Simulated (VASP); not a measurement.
# BiTe (P6_3/mmc) in VASP: single point with r2SCAN

Aim: the single point of BiTe with r2SCAN.

All numbers are computed with VASP 6.6.1; they aren't measurements. Logs are shortened: lines on timing, memory, paths and dates and some standing lists are left out, and cuts for length are marked.

### Step 1. The cell of the first run

Symmetry: P6_3/mmc, No. 194, hexagonal system. The conventional cell has a = 5.299 Å, b = 5.299 Å, c = 6.854 Å, α = 90.00°, β = 90.00°, γ = 120.00°. Bi (site symmetry -6m2) has 5 Te at 3.06 to 3.43 Å within 4.0 Å. Within 4.0 Å of Te (site symmetry -6m2) lie 5 Bi at 3.06 to 3.43 Å.

### Step 2. Single point, r2SCAN

Input file POSCAR:

```
BiTe
1.0
    5.2990884640      0.0000000000      0.0000000000
   -2.6495442320      4.5891452267      0.0000000000
    0.0000000000      0.0000000000      6.8537838844
Bi Te
2 2
Direct
    0.3333333333      0.6666666667      0.2500000000
    0.6666666667      0.3333333333      0.7500000000
    0.3333333333      0.6666666667      0.7500000000
    0.6666666667      0.3333333333      0.2500000000
```

Input file INCAR.step1:

```
PREC = Accurate
ENCUT = 520
ISMEAR = 0
SIGMA = 0.1
LREAL = False
LASPH = True
NELM = 60
NBANDS = 29
GGA = PE
ALGO = Normal
EDIFF = 1E-4
LWAVE = True
LCHARG = False
```

Input file INCAR.step2:

```
PREC = Accurate
ENCUT = 520
EDIFF = 1E-7
ISMEAR = 0
SIGMA = 0.1
LREAL = False
LASPH = True
NELM = 60
ALGO = Normal
ISIF = 2
LWAVE = False
LCHARG = False
METAGGA = R2SCAN
LMIXTAU = True
NBANDS = 29
ISTART = 1
```

Input file KPOINTS:

```
Automatic mesh
0
Gamma
  6 6 2
```

Potentials or basis: VASP PAW PBE potentials, release 64 (Bi_d, Te).

The run is started by

```bash
$ cat potpaw_PBE.64/Bi_d/POTCAR potpaw_PBE.64/Te/POTCAR > POTCAR
$ cp INCAR.step1 INCAR
$ mpirun -np 1 vasp_std > vasp.out
$ cp INCAR.step2 INCAR
$ mpirun -np 1 vasp_std > vasp.out
```

OUTCAR:

```text
PREC = Accurate
   ENCUT = 520
   EDIFF = 1E-7
   ISMEAR = 0
   LREAL = False
   LASPH = True
   NELM = 60
   ISIF = 2
   METAGGA = R2SCAN
   ISTART = 1

 ion  position               nearest neighbor table
   1  0.333  0.667  0.250-   4 3.06   4 3.06   4 3.06   3 3.43   3 3.43
   2  0.667  0.333  0.750-   3 3.06   3 3.06   3 3.06   4 3.43   4 3.43
   3  0.333  0.667  0.750-   2 3.06   2 3.06   2 3.06   1 3.43   1 3.43
   4  0.667  0.333  0.250-   1 3.06   1 3.06   1 3.06   2 3.43   2 3.43

  LATTYP: Found a hexagonal cell.
 ALAT       =     5.2990884640
 C/A-ratio  =     1.2933892180

  Lattice vectors:

 A1 = (   5.2990884640,   0.0000000000,   0.0000000000)
 A2 = (  -2.6495442320,   4.5891452267,   0.0000000000)
 A3 = (   0.0000000000,   0.0000000000,   6.8537838844)

Analysis of symmetry for initial positions (statically):
=====================================================================
 Subroutine PRICEL returns:
 Original cell was already a primitive cell.

 Routine SETGRP: Setting up the symmetry group for a
 hexagonal supercell.

 Subroutine GETGRP returns: Found 24 space group operations
 (whereof 12 operations were pure point group operations)
 out of a pool of 24 trial point group operations.

The static configuration has the point symmetry D_3d.
 The point group associated with its full space group is D_6h.

Analysis of symmetry for dynamics (positions and initial velocities):
=====================================================================
 Subroutine PRICEL returns:
 Original cell was already a primitive cell.

 Routine SETGRP: Setting up the symmetry group for a
 hexagonal supercell.

 Subroutine GETGRP returns: Found 24 space group operations
 (whereof 12 operations were pure point group operations)
 out of a pool of 24 trial point group operations.

The dynamic configuration has the point symmetry D_3d.
 The point group associated with its full space group is D_6h.

 Subroutine INISYM returns: Found 24 space group operations
 (whereof 12 operations are pure point group operations),
 and found     1 'primitive' translations

----------------------------------------------------------------------------------------

[... 80 lines left out ...]
   LNONCOLLINEAR =      F non collinear calculations
   LSORBIT =      F    spin-orbit coupling
   LASPH  =      T    aspherical Exc in radial PAW
   ENCUT  =  520.0 eV  38.22 Ry    6.18 a.u.   9.85  9.85 12.74*2*pi/ulx,y,z
   NELM   =     60;   NELMIN=  2; NELMDL=  0     # of ELM steps
   EDIFF  = 0.1E-06   stopping-criterion for ELM
   LREAL  =      F    real-space projection
   EDIFFG = 0.1E-05   stopping-criterion for IOM
   NSW    =      0    number of steps for IOM
   IBRION =     -1    ionic relax: 0-MD 1-quasi-New 2-CG
   NFREE  =      0    steps in history (QN), initial steepest desc. (CG)
   ISIF   =      2    stress and relaxation
   ISYM   =      2    0-nonsym 1-usesym 2-fastsym
   POTIM  = 0.5000    time-step for ionic-motion
   TEBEG  =    0.0;   TEEND  =   0.0 temperature during run
   PSTRESS=    0.0 pullay stress
   NELECT =      42.0000    total number of electrons
   NUPDOWN=      -1.0000    fix difference up-down
   EMIN   =  10.00;   EMAX   =-10.00  energy-range for DOS
   EFERMI =   0.00;   METHOD = LEGACY
   ISMEAR =     0;   SIGMA  =   0.10  broadening in eV -4-tet -1-fermi 0-gaus
   EFERMI_NEDOS =   21; number of points for ismear=-14 and -15
   IALGO  =     38    algorithm
   IMIX   =      4    mixing-type and parameters
     AMIX     =   0.40;   BMIX     =  1.00
     AMIX_MAG =   1.60;   BMIX_MAG =  1.00
  volume/ion in A,a.u.               =      41.67       281.19
  Fermi-wavevector in a.u.,A,eV,Ry     =   1.034039  1.954050 14.547840  1.069236
  Thomas-Fermi vector in A             =   2.168315
   LORBIT       =      0    0 simple, 1 ext, 2 COOP (PROOUT), +10 PAW based schemes
   METAGGA = R2SCAN    functional components
   LHFCALC =     F    Hartree Fock is set to
   AEXX    =    0.0000 exact exchange contribution
   IVDW    =     0    specifies the selected vdW correction
   LEPSILON=     F    determine dielectric tensor
   LRPA    =     F    only Hartree local field effects (RPA)
 non-spin polarized calculation
 Gauss-broadening in eV      SIGMA  =   0.10
  energy-cutoff  :      520.00
  volume of cell :      166.67
 maximum number of plane-waves:      4516
 NGX is ok and might be reduce to    40

 number of electron      42.0000007 magnetization

 Free energy of the ion-electron system (eV)
  ---------------------------------------------------
  ext. energy  EPLUGINS =         0.00000000
  ---------------------------------------------------
  free energy    TOTEN  =      -167.33094135 eV

  energy without entropy =     -167.32720087  energy(sigma->0) =     -167.32907111

 E-fermi :   4.8173     XC(G=0):  -8.7942

 val. band max:        4.6935291980   @ k =   0.1667   0.1667   0.5000
 cond. band min:       4.9029044030   @ k =   0.3333   0.3333   0.5000
 fundamental gap:      0.2093752049
 Fermi energy:         4.8173112413

 k-point     1 :       0.0000    0.0000    0.0000
  band No.  band energies     occupation
      1     -19.4577      2.00000
      2     -19.4577      2.00000
      3     -19.4575      2.00000
      4     -19.4575      2.00000
      5     -19.2816      2.00000
      6     -19.2816      2.00000
[... 437 lines left out ...]
     28       9.1519      0.00000
     29      10.4304      0.00000

------------------------ aborting loop because EDIFF is reached ----------------------------------------

  FORCE on cell =-STRESS in cart. coord.  units (eV):
  Direction    XX          YY          ZZ          XY          YZ          ZX
  --------------------------------------------------------------------------------------
  -------------------------------------------------------------------------------------
  Total        0.2354530      0.2354530     -0.0192631      0.0000000      0.0000000      0.0000000
  in kB        2.2633481      2.2633481     -0.1851713      0.0000000      0.0000000      0.0000000
  external PRESSURE =       1.4471750 kB  Pullay stress =       0.0000000 kB

 VOLUME and BASIS-vectors are now :
 -----------------------------------------------------------------------------
  energy-cutoff  :      520.00
  volume of cell :      166.67
      direct lattice vectors                 reciprocal lattice vectors
     5.299088464  0.000000000  0.000000000     0.188711701  0.108952752  0.000000000
    -2.649544232  4.589145227  0.000000000     0.000000000  0.217905503  0.000000000
     0.000000000  0.000000000  6.853783884     0.000000000  0.000000000  0.145904805

 POSITION                                       TOTAL-FORCE (eV/Angst)
 -----------------------------------------------------------------------------------
     -0.00000      3.05943      1.71345         0.000000     -0.000000      0.000000
      2.64954      1.52972      5.14034        -0.000000      0.000000     -0.000000
     -0.00000      3.05943      5.14034         0.000000     -0.000000     -0.000000
      2.64954      1.52972      1.71345        -0.000000      0.000000      0.000000
 -----------------------------------------------------------------------------------
    total drift:                               -0.000000      0.000000     -0.000000

  FREE ENERGIE OF THE ION-ELECTRON SYSTEM (eV)
  ---------------------------------------------------
  free  energy   TOTEN  =      -167.3309413469 eV

  energy  without entropy=     -167.3272008713  energy(sigma->0) =     -167.32907111
```

OSZICAR.step1:

```text
N       E                     dE             d eps       ncg     rms          rms(c)
DAV:   1     0.382515546736E+03    0.38252E+03   -0.19794E+04   860   0.139E+03
DAV:   2     0.239854171428E+02   -0.35853E+03   -0.34968E+03   859   0.352E+02
DAV:   3    -0.122790591281E+02   -0.36264E+02   -0.35349E+02  1020   0.131E+02
DAV:   4    -0.138353810355E+02   -0.15563E+01   -0.15506E+01   942   0.277E+01
DAV:   5    -0.139048179324E+02   -0.69437E-01   -0.69433E-01  1137   0.575E+00    0.823E+00
DAV:   6    -0.137484718422E+02    0.15635E+00   -0.32707E-01   925   0.271E+00    0.539E+00
DAV:   7    -0.137292044352E+02    0.19267E-01   -0.19403E-01  1018   0.175E+00    0.490E-01
DAV:   8    -0.137261860169E+02    0.30184E-02   -0.30022E-02   887   0.970E-01    0.400E-01
DAV:   9    -0.137271631857E+02   -0.97717E-03   -0.35602E-03   735   0.305E-01    0.132E-01
DAV:  10    -0.137272073002E+02   -0.44114E-04   -0.12658E-04   634   0.876E-02
   1 F= -.13727207E+02 E0= -.13723090E+02  d E =-.823448E-02
```

It took 2.7 min on 1 thread of AMD EPYC 9R45 (Zen 5), shared host; peak memory 0.3 GiB.

What came out:

```
Free energy            : -167.3309 eV
Pressure               : 0.1 GPa
Band gap on the k mesh : zero (bands 21 and 22 overlap by 2.01 eV)
```

Caveat: the k points lie up to 0.46 Å⁻¹ apart, too coarse for converged energies and pressures of a metal; the PAW data sets were made with another functional, which shifts forces and pressure a little; spin-orbit coupling is left out, which moves the levels of the heavy elements.

The gap in the log of VASP goes by the Fermi energy; the results here count the filled bands.